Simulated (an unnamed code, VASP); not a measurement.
## HfPd2N4: VASP beside the unnamed code

```
Hf Pd N
1.0
    -2.10775    2.10775    4.50397
     2.10775   -2.10775    4.50397
     2.10775    2.10775   -4.50397
Hf Pd N
1 2 4
Direct
  0.00000 0.00000 0.00000
  0.33167 0.33167 0.00000
  0.66833 0.66833 0.00000
  0.50000 0.00000 0.50000
  0.00000 0.50000 0.50000
  0.75000 0.25000 0.50000
  0.25000 0.75000 0.50000
```

Change from the starting cell: species swapped into the In2CuO4 type (I4/mmm, No. 139).

Alike in both runs: functional PBE; k mesh 4 × 4 × 4; occupations gaussian, width 0.15 eV; no spin polarisation.

The unnamed code relaxed the structure, and its values are those at the end. VASP's run is a single point on that final structure, the one shown.

|  | VASP | unnamed code |
| --- | --- | --- |
| version | VASP 6.6.1 | unnamed code |
| potentials or method | VASP PAW PBE potentials, release 64 (Hf_pv, Pd, N) | scalar-relativistic, plane waves, PAW |
| plane-wave cutoff (eV) | 600 | 420 |
| valence electrons in the cell | 50 | 82 |

```csv
,VASP,unnamed code,unnamed code less VASP
gap on the k mesh at the Fermi level (eV),none,none,-
pressure (GPa),-0.9,0.2,+1.11
```

A gap of «none» marks a metal or a gap that the smearing closes. With one functional, cell and mesh, what is left measures potentials, basis and numerics. VASP's potentials hold 50 valence electrons a cell and the unnamed code's 82, so a difference there can come from the potentials and not from the codes.

The k mesh is coarse, so the values compare programs but aren't converged. Spin-orbit coupling is off throughout.

Time and hardware:

|  | VASP | unnamed code |
| --- | --- | --- |
| wall time | not given | 27 s |
| run on | 1 core | 1 thread |
| processor | Intel Xeon 8259CL | Intel Xeon 6975P-C (Granite Rapids) |
| launch command | `mpirun -np 1 vasp_std > vasp.out` | `dft run input.yaml --threads 1 --pin off --max-ram 2560MiB --backend cpu --events-out ev --progress --plain --runs-dir out` |

Each run was timed once on a host shared with other jobs, which can slow it. The unnamed code's time covers its whole relaxation, of 11 steps. The unnamed code was a development build.
